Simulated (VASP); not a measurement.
# InSb in VASP: further runs, part 2 of 2

VASP 6.6.1. Earlier steps stand in the parts before.

**4. Single point, PBE+D3(BJ) (layers slid over each other)**

Input file INCAR:

```
SYSTEM = InSb
PREC = Accurate
ENCUT = 400
EDIFF = 1E-6
ISMEAR = 0
SIGMA = 0.05
LREAL = .False.
LASPH = .True.
NELM = 120
ALGO = Normal
ISIF = 2
LWAVE = .False.
LCHARG = .False.
LDIPOL = .True.
IDIPOL = 3
DIPOL = 0.5 0.5 0.390
GGA = PE
IVDW = 12
NBANDS = 26
GGA_COMPAT = .False.
NELMDL = -8
```

Input file KPOINTS:

```
regular mesh
0
Gamma
  6 6 1
  0 0 0
```

Input file POSCAR:

```
InSb
1.0
    4.6453220799      0.0000000000      0.0000000000
   -2.3226610400      4.0229669299      0.0000000000
    0.0000000000      0.0000000000     19.0491156800
In Sb
2 2
Direct
    0.3333333333      0.6666666667      0.2768925303
    1.0000000000      0.0000000000      0.5432858855
    0.6666666667      0.3333333333      0.2362314385
    0.6666666667      0.3333333333      0.5026247938
```

Potentials or basis: VASP PAW PBE potentials, release 64 (In_d, Sb).

On the command line:

```sh
> cat potpaw_PBE.64/In_d/POTCAR potpaw_PBE.64/Sb/POTCAR > POTCAR
> mpirun -np 1 vasp_std > vasp.out
```

OUTCAR:

```text
SYSTEM = InSb
   PREC = Accurate
   ENCUT = 400
   EDIFF = 1E-6
   ISMEAR = 0
   LREAL = .False.
   LASPH = .True.
   NELM = 120
   ISIF = 2
   GGA = PE
   IVDW = 12
   NELMDL = -8
 IVDW          = 12

 ion  position               nearest neighbor table
   1  0.333  0.667  0.277-   3 2.79   3 2.79   3 2.79
   2  0.000  0.000  0.543-   4 2.79   4 2.79   4 2.79
   3  0.667  0.333  0.236-   1 2.79   1 2.79   1 2.79
   4  0.667  0.333  0.503-   2 2.79   2 2.79   2 2.79

[... 391 lines left out ...]
  Direction    XX          YY          ZZ          XY          YZ          ZX
  --------------------------------------------------------------------------------------
  -------------------------------------------------------------------------------------
  Total      -0.14746    -0.14746    -0.48352     0.00000     0.00000     0.00000
  in kB      -0.66366    -0.66366    -2.17616     0.00000     0.00000     0.00000
  external pressure =       -1.17 kB  Pullay stress =        0.00 kB

 VOLUME and BASIS-vectors are now :
 -----------------------------------------------------------------------------
  energy-cutoff  :      400.00
  volume of cell :      355.99
      direct lattice vectors                 reciprocal lattice vectors
     4.645322080  0.000000000  0.000000000     0.215270326  0.124286381  0.000000000
    -2.322661040  4.022966930  0.000000000     0.000000000  0.248572762  0.000000000
     0.000000000  0.000000000 19.049115680     0.000000000  0.000000000  0.052495875

 POSITION                                       TOTAL-FORCE (eV/Angst)
 -----------------------------------------------------------------------------------
     -0.00000      2.68198      5.27456         0.000000      0.000000      0.099498
      0.00000      0.00000     10.34912        -0.000000      0.000000      0.024988
      2.32266      1.34099      4.50000        -0.000000     -0.000000      0.004924
      2.32266      1.34099      9.57456         0.000000     -0.000000     -0.129411
 -----------------------------------------------------------------------------------
    total drift:                                0.000000      0.000000      0.002105

  FREE ENERGIE OF THE ION-ELECTRON SYSTEM (eV)
  ---------------------------------------------------
  free  energy   TOTEN  =       -13.1028548384 eV

  energy  without entropy=      -13.1028438958  energy(sigma->0) =      -13.10284937

 vacuum level on the upper side and lower side of the slab         3.008         4.159
```

OSZICAR:

```text
N       E                     dE             d eps       ncg     rms          rms(c)
DAV:   1     0.237443808421E+03    0.23744E+03   -0.12412E+04   396   0.899E+02
DAV:   2     0.593854622446E+01   -0.23151E+03   -0.22737E+03   422   0.259E+02
DAV:   3    -0.122042679927E+02   -0.18143E+02   -0.18082E+02   454   0.989E+01
[... 16 lines left out ...]
DAV:  20    -0.123778131119E+02   -0.69332E-04   -0.23716E-06   320   0.596E-03    0.180E-03
DAV:  21    -0.123778388594E+02   -0.25747E-04   -0.63628E-07   350   0.364E-03    0.165E-03
DAV:  22    -0.123778561870E+02   -0.17328E-04   -0.81241E-07   296   0.378E-03    0.126E-03
DAV:  23    -0.123778575926E+02   -0.14056E-05   -0.47431E-08   328   0.155E-03    0.523E-04
DAV:  24    -0.123778585524E+02   -0.95976E-06   -0.86593E-08   282   0.940E-04
   1 F= -.13102855E+02 E0= -.13102849E+02  d E =-.109426E-04
```

stdout:

```text
POSCAR found type information on POSCAR InSb
 POSCAR found :  2 types and       4 ions
 scaLAPACK will be used
 LDA part: xc-table for (Slater+PW92), standard interpolation
 POSCAR, INCAR and KPOINTS ok, starting setup
 FFT: planning ... GRIDC
 FFT: planning ... GRID_SOFT
 FFT: planning ... GRID
 WAVECAR not read
 entering main loop
```

It took 2.3 min on 1 thread of Intel Xeon 8481C, shared host; peak memory 0.34 GiB.

Results:

```yaml
Free_energy: -13.1029 eV
Largest_force: 0.129 eV/Å
Band_gap_on_the_k_mesh: 0.23 eV (least direct gap 0.25 eV)
Dispersion_energy_per_atom: -0.181 eV
```

Forces on the atoms (eV/Å):
```
In   0.000  0.000  0.099
In   0.000  0.000  0.025
Sb   0.000  0.000  0.005
Sb   0.000  0.000 -0.129
```

Levels at points of the mesh, in eV from the valence-band top:
| k point | band 15 | band 16 | band 17 | band 18 | band 19 | band 20 | band 21 | band 22 |
| --- | --- | --- | --- | --- | --- | --- | --- | --- |
| (0.00, 0.00, 0.00) | -0.51 | -0.51 | -0.02 | -0.02 | 0.23 | 0.72 | 2.27 | 3.40 |
| (0.50, 0.00, 0.00) | -1.68 | -1.18 | -1.12 | -0.50 | 0.70 | 1.32 | 1.80 | 2.34 |

Caveat: the cell differs from its parent crystal (layers slid over each other); semilocal functionals underestimate gaps, and a narrow one can read as zero; spin-orbit coupling is left out, which moves the levels of the heavy elements.

**5. Single point, PBE+D3(BJ) (layers slid over each other)**

INCAR, as its differences from that of step 4:

```diff
@@ -12,8 +12,11 @@
 LWAVE = .False.
-LCHARG = .False.
+LCHARG = .True.
 LDIPOL = .True.
 IDIPOL = 3
-DIPOL = 0.5 0.5 0.390
+DIPOL = 0.5 0.5 0.400
 GGA = PE
 IVDW = 12
+LELF = .True.
+LVHAR = .True.
+LVACPOTAV = .True.
 NBANDS = 26
```

KPOINTS is that of step 4.

Input file POSCAR:

```
InSb
1.0
    4.6453220799      0.0000000000      0.0000000000
   -2.3226610400      4.0229669299      0.0000000000
    0.0000000000      0.0000000000     19.0491156800
In Sb
2 2
Direct
    0.3333333333      0.6666666667      0.2768925303
    1.3333333333     -0.3333333333      0.5642842356
    0.6666666667      0.3333333333      0.2362314385
    1.0000000000      0.0000000000      0.5236231439
```

Potentials or basis: VASP PAW PBE potentials, release 64 (In_d, Sb).

On the command line:

```sh
> cat potpaw_PBE.64/In_d/POTCAR potpaw_PBE.64/Sb/POTCAR > POTCAR
> mpirun -np 1 vasp_std > vasp.out
```

OUTCAR:

```text
SYSTEM = InSb
   PREC = Accurate
   ENCUT = 400
   EDIFF = 1E-6
   ISMEAR = 0
   LREAL = .False.
   LASPH = .True.
   NELM = 120
   ISIF = 2
   GGA = PE
   IVDW = 12
   NELMDL = -8
 IVDW          = 12

 ion  position               nearest neighbor table
   1  0.333  0.667  0.277-   3 2.79   3 2.79   3 2.79
   2  0.333  0.667  0.564-   4 2.79   4 2.79   4 2.79
   3  0.667  0.333  0.236-   1 2.79   1 2.79   1 2.79
   4  0.000  0.000  0.524-   2 2.79   2 2.79   2 2.79

  LATTYP: Found a hexagonal cell.
 ALAT       =     4.6453220799
 C/A-ratio  =     4.1007093485

  Lattice vectors:

 A1 = (   4.6453220799,   0.0000000000,   0.0000000000)
 A2 = (  -2.3226610400,   4.0229669299,   0.0000000000)
 A3 = (   0.0000000000,   0.0000000000,  19.0491156800)

Analysis of symmetry for initial positions (statically):
=====================================================================
 Subroutine PRICEL returns:
 Original cell was already a primitive cell.

 Routine SETGRP: Setting up the symmetry group for a
 hexagonal supercell.

 Subroutine GETGRP returns: Found  6 space group operations
 (whereof  6 operations were pure point group operations)
 out of a pool of 24 trial point group operations.

The static configuration has the point symmetry C_3v.

Analysis of symmetry for dynamics (positions and initial velocities):
=====================================================================
 Subroutine PRICEL returns:
 Original cell was already a primitive cell.

 Routine SETGRP: Setting up the symmetry group for a
 hexagonal supercell.

 Subroutine GETGRP returns: Found  6 space group operations
 (whereof  6 operations were pure point group operations)
 out of a pool of 24 trial point group operations.

The dynamic configuration has the point symmetry C_3v.

 Subroutine INISYM returns: Found  6 space group operations
 (whereof  6 operations are pure point group operations),
 and found     1 'primitive' translations

[... 101 lines left out ...]
  volume/ion in A,a.u.               =      89.00       600.58
  Fermi-wavevector in a.u.,A,eV,Ry     =   0.762717  1.441326  7.915011  0.581737
  Thomas-Fermi vector in A             =   1.862240
   LORBIT       =      0    0 simple, 1 ext, 2 COOP (PROOUT), +10 PAW based schemes
   GGA     = PE    functional components
   LHFCALC =     F    Hartree Fock is set to
   AEXX    =    0.0000 exact exchange contribution
   IVDW    =    12    specifies the selected vdW correction
   LEPSILON=     F    determine dielectric tensor
   LRPA    =     F    only Hartree local field effects (RPA)
 non-spin polarized calculation
 Gauss-broadening in eV      SIGMA  =   0.05
  energy-cutoff  :      400.00
  volume of cell :      355.99
 maximum number of plane-waves:      6493
   NGX = 15   NGY = 15   NGZ = 63

 number of electron      36.0000020 magnetization

 dipolmoment           0.000000      0.000000     -0.133749 electrons x Angstroem

 Free energy of the ion-electron system (eV)
  ---------------------------------------------------
  ext. energy  EPLUGINS =         0.00000000
  ---------------------------------------------------
  free energy    TOTEN  =       -12.38274516 eV

  energy without entropy =      -12.38238066  energy(sigma->0) =      -12.38256291

 E-fermi :  -0.8137     XC(G=0):  -4.2714

 val. band max:       -0.8860852266   @ k =   0.0000   0.0000   0.0000
 cond. band min:      -0.7520835940   @ k =   0.0000   0.0000   0.0000
 fundamental gap:      0.1340016325
 Fermi energy:        -0.8137090439

 k-point     1 :       0.0000    0.0000    0.0000
  band No.  band energies     occupation
      1     -15.7170      2.00000
      2     -15.6523      2.00000
      3     -15.6523      2.00000
      4     -15.5764      2.00000
      5     -15.5764      2.00000
      6     -15.1150      2.00000
[... 192 lines left out ...]
     25       4.3651      0.00000
     26       4.7175      0.00000

------------------------ aborting loop because EDIFF is reached ----------------------------------------

 Edisp (eV)   -0.68793

 E8    (eV) :    -0.3374

  FORCE on cell =-STRESS in cart. coord.  units (eV):
  Direction    XX          YY          ZZ          XY          YZ          ZX
  --------------------------------------------------------------------------------------
  -------------------------------------------------------------------------------------
  Total      -0.12567    -0.12567    -0.57279     0.00000     0.00000     0.00000
  in kB      -0.56560    -0.56560    -2.57794     0.00000     0.00000     0.00000
  external pressure =       -1.24 kB  Pullay stress =        0.00 kB

 VOLUME and BASIS-vectors are now :
 -----------------------------------------------------------------------------
  energy-cutoff  :      400.00
  volume of cell :      355.99
      direct lattice vectors                 reciprocal lattice vectors
     4.645322080  0.000000000  0.000000000     0.215270326  0.124286381  0.000000000
    -2.322661040  4.022966930  0.000000000     0.000000000  0.248572762  0.000000000
     0.000000000  0.000000000 19.049115680     0.000000000  0.000000000  0.052495875

 POSITION                                       TOTAL-FORCE (eV/Angst)
 -----------------------------------------------------------------------------------
     -0.00000      2.68198      5.27456        -0.000000     -0.000000      0.094453
     -0.00000      2.68198     10.74912         0.000000     -0.000000     -0.013099
      2.32266      1.34099      4.50000         0.000000     -0.000000      0.013782
      0.00000      0.00000      9.97456        -0.000000      0.000000     -0.095136
 -----------------------------------------------------------------------------------
    total drift:                                0.000000      0.000000     -0.000489

  FREE ENERGIE OF THE ION-ELECTRON SYSTEM (eV)
  ---------------------------------------------------
  free  energy   TOTEN  =       -13.0706765755 eV

  energy  without entropy=      -13.0703120745  energy(sigma->0) =      -13.07049433

 vacuum level on the upper side and lower side of the slab         2.928         4.223
```

OSZICAR:

```text
N       E                     dE             d eps       ncg     rms          rms(c)
DAV:   1     0.233274101012E+03    0.23327E+03   -0.12414E+04   412   0.900E+02
DAV:   2     0.610215231077E+01   -0.22717E+03   -0.22350E+03   418   0.257E+02
DAV:   3    -0.122073297325E+02   -0.18309E+02   -0.18233E+02   460   0.990E+01
[... 16 lines left out ...]
DAV:  20    -0.123827031529E+02   -0.66661E-04   -0.20846E-06   320   0.594E-03    0.121E-03
DAV:  21    -0.123827343799E+02   -0.31227E-04   -0.94073E-07   314   0.413E-03    0.753E-04
DAV:  22    -0.123827424552E+02   -0.80753E-05   -0.28120E-07   286   0.238E-03    0.555E-04
DAV:  23    -0.123827449239E+02   -0.24687E-05   -0.17583E-07   282   0.174E-03    0.216E-04
DAV:  24    -0.123827451596E+02   -0.23575E-06   -0.54664E-08   284   0.110E-03
   1 F= -.13070677E+02 E0= -.13070494E+02  d E =-.364501E-03
```

Run time: 2.2 min. Hardware: 1 thread of Intel Xeon 8481C, shared host; peak memory 0.34 GiB.

Results:

```yaml
Free_energy: -13.0707 eV
Largest_force: 0.095 eV/Å
Band_gap_on_the_k_mesh: 0.13 eV
Dispersion_energy_per_atom: -0.172 eV
```

Forces on the atoms (eV/Å):
```
In   0.000  0.000  0.094
In   0.000  0.000 -0.013
Sb   0.000  0.000  0.014
Sb   0.000  0.000 -0.095
```

Levels at points of the mesh, in eV from the valence-band top:
```
           k point  band 16  band 17  band 18  band 19  band 20  band 21
(0.00, 0.00, 0.00)    -0.60     0.00     0.00     0.13     0.74     2.17
(0.50, 0.00, 0.00)    -1.16    -1.14    -0.54     0.68     1.25     1.75
```

Caveat: the cell differs from its parent crystal (layers slid over each other); semilocal functionals underestimate gaps, and a narrow one can read as zero; spin-orbit coupling is left out, which moves the levels of the heavy elements.

**6. Summary**

```tsv
cell	gap on the mesh (eV)	largest force (eV/Å)
as given, atomic positions A	0.18	0.10
as given, atomic positions B	0.30	0.23
as given, atomic positions C	0.23	0.13
as given, atomic positions D	0.13	0.10
```

Alike in all rows: task single point; level PBE+D3(BJ); potentials or basis VASP PAW PBE potentials, release 64 (In_d, Sb); no spin polarisation; k mesh 6 × 6 × 1; cutoff (eV) 400; smearing gaussian 0.05 eV.

Caveats: semilocal functionals underestimate gaps, and a narrow one can read as zero; spin-orbit coupling is left out, which moves the levels of the heavy elements.

Total energies depend on the potentials used, so only differences within one code and one set of settings carry meaning.
